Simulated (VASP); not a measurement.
Input of a VASP 6.6.1 run:

Contents of INCAR:

```
ALGO     = Normal         # electronic algorithm
EDIFF    = 1E-7           # SCF threshold, eV
ENCUT    = 520            # plane-wave cutoff, eV
ISIF     = 2              # what is computed and relaxed
ISMEAR   = 1              # smearing method
ISPIN    = 2              # spin polarisation
LASPH    = True           # aspherical terms in the spheres
LCHARG   = False          # write CHGCAR
LMAXMIX  = 4              # l up to which the mixer works
LORBIT   = 11             # projections on sites
LREAL    = False          # projectors in reciprocal space
LWAVE    = False          # write WAVECAR
MAGMOM   = 2 1            # initial moments
NELM     = 100            # most SCF steps
PREC     = Accurate       # precision mode
SIGMA    = 0.1            # smearing width, eV
```

File KPOINTS:

```
k-points
0
Gamma
  8 8 8
```

POSCAR

```
TiCo
1.0
    2.9861109900      0.0000000000      0.0000000000
    0.0000000000      2.9861109900      0.0000000000
    0.0000000000      0.0000000000      2.9861109900
Co Ti
1 1
Direct
    0.5014850000      0.5024690000      0.4957280000
    0.0014260000      0.0016090000     -0.0036190000
```

Potentials or basis: VASP PAW PBE potentials, release 64 (Co, Ti_sv).

Command:

```sh
$ cat potpaw_PBE.64/Co/POTCAR potpaw_PBE.64/Ti_sv/POTCAR > POTCAR
$ mpirun -np 1 vasp_std > vasp.out
```

Estimate the largest force.

0.014 eV/Å.

What does it give for the pressure?

-3.0 GPa.

Forces on the atoms (eV/Å):
```
Co  -0.001 -0.011  0.008
Ti   0.001  0.011 -0.008
```

Caveat: the cell differs from its parent crystal (atoms moved at random); the moments typed at the start vanished in this run.

Time and hardware: the PBE single point behind this (2 atoms in its input) took 3.3 min of wall time on one MPI rank of Intel Xeon Platinum 8259CL (Skylake/Cascade Lake). The host was shared, so the time is rough.
